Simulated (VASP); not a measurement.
# Ag2PdO2 (P1) in VASP: single point with LDA

Aim: the single point of Ag2PdO2 with LDA.

Program: VASP 6.6.1. These are calculated values, not measurements. Logs are shortened: lines on timing, memory, paths and dates and some standing lists are left out, and cuts for length are marked.

## (1) The cell of the first run

The typed cell holds 5 atoms: a = 5.507 Å, b = 5.726 Å, c = 5.402 Å, α = 130.26°, β = 147.03°, γ = 61.18°.

## (2) Single point, LDA

Contents of INCAR:

```
SYSTEM = Ag2PdO2
PREC = Accurate
ENCUT = 600
EDIFF = 1E-6
ISMEAR = -1
SIGMA = 0.15
LREAL = .False.
LASPH = .True.
NELM = 120
ALGO = Normal
ISIF = 2
LWAVE = .False.
LCHARG = .True.
LELF = .True.
LVHAR = .True.
NBANDS = 30
GGA_COMPAT = .False.
```

Contents of KPOINTS:

```
Automatic mesh
0
Gamma
  3 2 3
  0 0.5 0
```

Contents of POSCAR:

```
Ag2PdO2
1.0
   -2.2066260000      1.6442200000      4.7704780000
    2.5400870000     -1.5444020000      4.8936110000
    2.1456300000      1.4520320000     -4.7401420000
Pd O Ag
1 2 2
Direct
    0.3327110000      0.9258900000      0.4052640000
    0.6806740000      1.7857150000      0.8952770000
    0.9534840000      1.0637790000      0.8965270000
    0.6797490000      1.2819340000      0.4099820000
    0.9780780000      1.5424260000      0.3899760000
```

Potentials or basis: VASP PAW LDA potentials, release 64 (Pd, O, Ag).

On the command line:

```bash
$ cat potpaw_LDA.64/Pd/POTCAR potpaw_LDA.64/O/POTCAR potpaw_LDA.64/Ag/POTCAR > POTCAR
$ mpirun -np 1 vasp_std > vasp.out
```

OUTCAR:

```text
SYSTEM = Ag2PdO2
   PREC = Accurate
   ENCUT = 600
   EDIFF = 1E-6
   ISMEAR = -1
   LREAL = .False.
   LASPH = .True.
   NELM = 120
   ISIF = 2

 ion  position               nearest neighbor table
   1  0.333  0.926  0.405-   3 2.01   2 2.02   3 2.03   2 2.11   5 3.05   4 3.05   5 3.08   5 3.12
                             4 3.18   4 3.19   5 3.19   4 3.24   4 3.38   5 3.50
   2  0.681  0.786  0.895-   1 2.02   1 2.11   4 2.33   4 2.37   5 2.63   5 2.65
   3  0.953  0.064  0.897-   1 2.01   1 2.03   5 2.22   5 2.47   4 2.55   4 2.64
   4  0.680  0.282  0.410-   2 2.33   2 2.37   3 2.55   3 2.64   5 2.79   1 3.05   1 3.18   1 3.19
                             1 3.24   5 3.24   5 3.33   1 3.38
   5  0.978  0.542  0.390-   3 2.22   3 2.47   2 2.63   2 2.65   4 2.79   1 3.05   1 3.08   1 3.12
                             1 3.19   4 3.24   4 3.33   1 3.50

  LATTYP: Found a triclinic cell.
 ALAT       =     4.6891394472
 B/A-ratio  =     2.7778313252
 C/A-ratio  =     1.2210743690
 COS(alpha) =     0.0109197871
 COS(beta)  =     0.4765836380
 COS(gamma) =     0.8611977616

  Lattice vectors:

 A1 = (   4.6857170000,  -0.0923700000,   0.1534690000)
 A2 = (  11.4560680000,   4.3635440000,  -4.4028680000)
 A3 = (   2.5400870000,  -1.5444020000,   4.8936110000)

Analysis of symmetry for initial positions (statically):
=====================================================================
 Subroutine PRICEL returns:
 Original cell was already a primitive cell.

 Routine SETGRP: Setting up the symmetry group for a
 triclinic supercell.

 Subroutine GETGRP returns: Found  1 space group operations
 (whereof  1 operations were pure point group operations)
 out of a pool of  2 trial point group operations.

The static configuration has the point symmetry C_1 .

Analysis of symmetry for dynamics (positions and initial velocities):
=====================================================================
 Subroutine PRICEL returns:
 Original cell was already a primitive cell.

 Routine SETGRP: Setting up the symmetry group for a
 triclinic supercell.

 Subroutine GETGRP returns: Found  1 space group operations
 (whereof  1 operations were pure point group operations)
 out of a pool of  2 trial point group operations.

The dynamic configuration has the point symmetry C_1 .

 Subroutine INISYM returns: Found  1 space group operations
 (whereof  1 operations are pure point group operations),
 and found     1 'primitive' translations

----------------------------------------------------------------------------------------

                                     Primitive cell

  volume of cell :      69.9896

  direct lattice vectors                    reciprocal lattice vectors
    -2.206626000  1.644220000  4.770478000     0.003071957  0.322051454  0.100043480
     2.540087000 -1.544402000  4.893611000     0.210327299  0.003201045  0.096185427
     2.145630000  1.452032000 -4.740142000     0.220228568  0.327417205 -0.010980835

  length of vectors
     5.507278644  5.725787992  5.401950685     0.337246607  0.231299493  0.394744509

  position of ions in fractional coordinates (direct lattice)
     0.332711000  0.925890000  0.405264000
     0.680674000  0.785715000  0.895277000
     0.953484000  0.063779000  0.896527000
     0.679749000  0.281934000  0.409982000
     0.978078000  0.542426000  0.389976000

  ion indices of the primitive-cell ions
   primitive index   ion index
                 1           1
                 2           2
                 3           3
                 4           4
                 5           5

----------------------------------------------------------------------------------------

 KPOINTS: Automatic mesh

Automatic generation of k-mesh.
 Grid dimensions read from file:
 generate k-points for:    3    2    3

 Generating k-lattice:

  Cartesian coordinates                     Fractional coordinates (reciprocal lattice)
     0.001023986  0.107350485  0.033347827     0.333333333  0.000000000  0.000000000
     0.105163649  0.001600523  0.048092713    -0.000000000  0.500000000  0.000000000
     0.073409523  0.109139068 -0.003660278     0.000000000  0.000000000  0.333333333

  Length of vectors
     0.112415536  0.115649747  0.131581503

  Shift w.r.t. Gamma in fractional coordinates (k-lattice)
     0.000000000  0.500000000  0.000000000

 Subroutine IBZKPT returns following result:
 ===========================================

 Found      9 irreducible k-points:

 Following reciprocal coordinates:
            Coordinates               Weight
 -0.000000  0.250000  0.000000      2.000000
  0.333333  0.250000 -0.000000      2.000000
 -0.333333  0.250000  0.000000      2.000000
 -0.000000  0.250000  0.333333      2.000000
  0.333333  0.250000  0.333333      2.000000
 -0.333333  0.250000  0.333333      2.000000
  0.000000 -0.250000  0.333333      2.000000
  0.333333 -0.250000  0.333333      2.000000
 -0.333333 -0.250000  0.333333      2.000000
   k-points           NKPTS =      9   k-points in BZ     NKDIM =      9   number of bands    NBANDS=     30
   number of dos      NEDOS =    301   number of ions     NIONS =      5
   total plane-waves  NPLWV = 110592
   dimension x,y,z NGX =    48 NGY =   48 NGZ =   48
   dimension x,y,z NGXF=    96 NGYF=   96 NGZF=   96
   ions per type =               1   2   2
   NGX,Y,Z   is equivalent  to a cutoff of  14.49, 13.94, 14.77 a.u.
   NGXF,Y,Z  is equivalent  to a cutoff of  28.98, 27.87, 29.54 a.u.
 SYSTEM =  Ag2PdO2
   PREC   = accura    normal or accurate (medium, high low for compatibility)
   ISTART =      0    job   : 0-new  1-cont  2-samecut
   ICHARG =      2    charge: 1-file 2-atom 10-const
   ISPIN  =      1    spin polarized calculation?
   LNONCOLLINEAR =      F non collinear calculations
   LSORBIT =      F    spin-orbit coupling
   LASPH  =      T    aspherical Exc in radial PAW
   ENCUT  =  600.0 eV  44.10 Ry    6.64 a.u.  11.00 11.44 10.79*2*pi/ulx,y,z
   NELM   =    120;   NELMIN=  2; NELMDL= -5     # of ELM steps
   EDIFF  = 0.1E-05   stopping-criterion for ELM
   LREAL  =      F    real-space projection
   EDIFFG = 0.1E-04   stopping-criterion for IOM
   NSW    =      0    number of steps for IOM
   IBRION =     -1    ionic relax: 0-MD 1-quasi-New 2-CG
   NFREE  =      0    steps in history (QN), initial steepest desc. (CG)
   ISIF   =      2    stress and relaxation
   ISYM   =      2    0-nonsym 1-usesym 2-fastsym
   POTIM  = 0.5000    time-step for ionic-motion
   TEBEG  =    0.0;   TEEND  =   0.0 temperature during run
   PSTRESS=    0.0 pullay stress
   NELECT =      44.0000    total number of electrons
   NUPDOWN=      -1.0000    fix difference up-down
   EMIN   =  10.00;   EMAX   =-10.00  energy-range for DOS
   EFERMI =   0.00;   METHOD = LEGACY
   ISMEAR =    -1;   SIGMA  =   0.15  broadening in eV -4-tet -1-fermi 0-gaus
   EFERMI_NEDOS =   21; number of points for ismear=-14 and -15
   IALGO  =     38    algorithm
   IMIX   =      4    mixing-type and parameters
     AMIX     =   0.40;   BMIX     =  1.00
     AMIX_MAG =   1.60;   BMIX_MAG =  1.00
  volume/ion in A,a.u.               =      14.00        94.46
  Fermi-wavevector in a.u.,A,eV,Ry     =   1.402430  2.650209 26.760077  1.966810
  Thomas-Fermi vector in A             =   2.525193
   LORBIT       =      0    0 simple, 1 ext, 2 COOP (PROOUT), +10 PAW based schemes
   GGA     = CA    functional components
   LHFCALC =     F    Hartree Fock is set to
   AEXX    =    0.0000 exact exchange contribution
   IVDW    =     0    specifies the selected vdW correction
   LEPSILON=     F    determine dielectric tensor
   LRPA    =     F    only Hartree local field effects (RPA)
 non-spin polarized calculation
  energy-cutoff  :      600.00
  volume of cell :       69.99
 maximum number of plane-waves:      2344
 NGX is ok and might be reduce to    48

 number of electron      44.0000002 magnetization

 Free energy of the ion-electron system (eV)
  ---------------------------------------------------
  ext. energy  EPLUGINS =         0.00000000
  ---------------------------------------------------
  free energy    TOTEN  =       -26.19793611 eV

  energy without entropy =      -26.13245752  energy(sigma->0) =      -26.16519682

 E-fermi :   6.1954     XC(G=0): -12.1368

 val. band max:        5.9980449104   @ k =  -0.3333   0.2500   0.3333
 cond. band min:       6.3371913711   @ k =   0.3333  -0.2500   0.3333
 fundamental gap:      0.3391464606
 Fermi energy:         6.1953932313

 k-point     1 :      -0.0000    0.2500    0.0000
  band No.  band energies     occupation
      1     -12.5031      2.00000
      2     -11.5687      2.00000
      3      -0.8164      2.00000
      4      -0.2586      2.00000
      5       0.2373      2.00000
      6       0.6610      2.00000
[... 22 lines left out ...]
     29      17.1892      0.00000
     30      17.4486      0.00000

 k-point     2 :       0.3333    0.2500   -0.0000
  band No.  band energies     occupation
      1     -12.0717      2.00000
      2     -11.7153      2.00000
      3      -0.1553      2.00000
      4       0.0545      2.00000
      5       0.4419      2.00000
      6       0.5256      2.00000
[... 22 lines left out ...]
     29      14.6825      0.00000
     30      17.2900      0.00000

 k-point     3 :      -0.3333    0.2500    0.0000
  band No.  band energies     occupation
      1     -12.0838      2.00000
      2     -11.7062      2.00000
      3      -0.1535      2.00000
      4       0.1227      2.00000
      5       0.3298      2.00000
      6       0.5459      2.00000
[... 22 lines left out ...]
     29      14.2125      0.00000
     30      15.4463      0.00000

 k-point     4 :      -0.0000    0.2500    0.3333
  band No.  band energies     occupation
      1     -12.0290      2.00000
      2     -11.6897      2.00000
      3      -0.3916      2.00000
      4      -0.1175      2.00000
      5       0.2367      2.00000
      6       0.3778      2.00000
[... 121 lines left out ...]
     29      14.1034      0.00000
     30      16.2819      0.00000

 k-point     8 :       0.3333   -0.2500    0.3333
  band No.  band energies     occupation
      1     -12.0915      2.00000
      2     -11.7624      2.00000
      3      -0.0858      2.00000
      4       0.2260      2.00000
      5       0.5609      2.00000
      6       0.7003      2.00000
[... 22 lines left out ...]
     29      16.1067      0.00000
     30      16.4420      0.00000

 k-point     9 :      -0.3333   -0.2500    0.3333
  band No.  band energies     occupation
      1     -12.4821      2.00000
      2     -11.6701      2.00000
      3      -0.5889      2.00000
      4      -0.1975      2.00000
      5       0.9605      2.00000
      6       1.1334      2.00000
[... 22 lines left out ...]
     29      16.0417      0.00000
     30      18.1233      0.00000

------------------------ aborting loop because EDIFF is reached ----------------------------------------

  FORCE on cell =-STRESS in cart. coord.  units (eV):
  Direction    XX          YY          ZZ          XY          YZ          ZX
  --------------------------------------------------------------------------------------
  -------------------------------------------------------------------------------------
  Total       -5.7193369     -4.8362744     -2.9008169      0.1497212     -0.4399810     -0.0726346
  in kB     -130.9250548   -110.7102988    -66.4044826      3.4273656    -10.0718908     -1.6627264
  external PRESSURE =    -102.6799454 kB  Pullay stress =       0.0000000 kB

 VOLUME and BASIS-vectors are now :
 -----------------------------------------------------------------------------
  energy-cutoff  :      600.00
  volume of cell :       69.99
      direct lattice vectors                 reciprocal lattice vectors
    -2.206626000  1.644220000  4.770478000     0.003071957  0.322051454  0.100043480
     2.540087000 -1.544402000  4.893611000     0.210327299  0.003201045  0.096185427
     2.145630000  1.452032000 -4.740142000     0.220228568  0.327417205 -0.010980835

 POSITION                                       TOTAL-FORCE (eV/Angst)
 -----------------------------------------------------------------------------------
      2.48722     -0.29444      4.19713        -0.058327     -0.658261     -0.743451
      2.41472      1.20569      2.84838         0.022875      0.468921      0.245268
     -0.01836      2.77102      0.61102        -0.400698      0.164186      0.340969
      0.09585      1.27754      2.67903        -0.042606      0.016954      0.217715
      0.05630      1.33671      5.47178         0.478756      0.008200     -0.060501
 -----------------------------------------------------------------------------------
    total drift:                                0.000011     -0.000019     -0.000094

  FREE ENERGIE OF THE ION-ELECTRON SYSTEM (eV)
  ---------------------------------------------------
  free  energy   TOTEN  =       -26.1979361095 eV

  energy  without entropy=      -26.1324575216  energy(sigma->0) =      -26.16519682
```

It took 48 s on 1 thread of Intel Xeon (Emerald Rapids), shared host; peak memory 0.26 GiB.

What came out:

```
Free energy            : -26.1979 eV
Pressure               : -10.3 GPa
Largest force          : 0.995 eV/Å
Band gap on the k mesh : 0.34 eV (least direct gap 1.05 eV)
```

Forces on the atoms (eV/Å):
```
Pd  -0.058 -0.658 -0.743
O    0.023  0.469  0.245
O   -0.401  0.164  0.341
Ag  -0.043  0.017  0.218
Ag   0.479  0.008 -0.061
```

Stress tensor (GPa, compression positive):
```
-13.09   0.34  -0.17
  0.34 -11.07  -1.01
 -0.17  -1.01  -6.64
```

Caveat: the k points lie up to 0.71 Å⁻¹ apart; a shifted mesh leaves out Γ, where band edges can lie. A k mesh can miss the band edges.
